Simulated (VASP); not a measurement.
Si (a cell with a defect), 17 atoms in the cell. The cell holds a defect, 17 atoms: a = 7.679 Å, b = 7.679 Å, c = 7.679 Å, α = 60.00°, β = 60.00°, γ = 60.00°. 

- Program: VASP 6.6.1
- Task: single point
- Functional: PBEsol
- Potentials or basis: VASP PAW PBE potentials, release 64 (Si)
- Cutoff: 400 eV
- k mesh: 2 × 2 × 2
- Occupations: gaussian, width 0.05 eV
- Spin: no spin polarisation
- Dipole correction: no
- Further INCAR settings: ALGO = Normal; EDIFF = 1e-06; NBANDS = 48

Potentials or basis: VASP PAW PBE potentials, release 64 (Si).

Run with:

```bash
$ cat potpaw_PBE.64/Si/POTCAR > POTCAR
$ mpirun -np 1 vasp_std > vasp.out
```

Hardware: 1 thread of Intel(R) Xeon(R) Processor (Emerald Rapids) (shared host).

**Question.** How long does it take, and how much memory?

**Answer.** Run time: 100 s on 1 thread of Intel(R) Xeon(R) Processor (Emerald Rapids), with other jobs on the host, peak memory 0.34 GiB. Counts: scf iterations 13, k points 8.
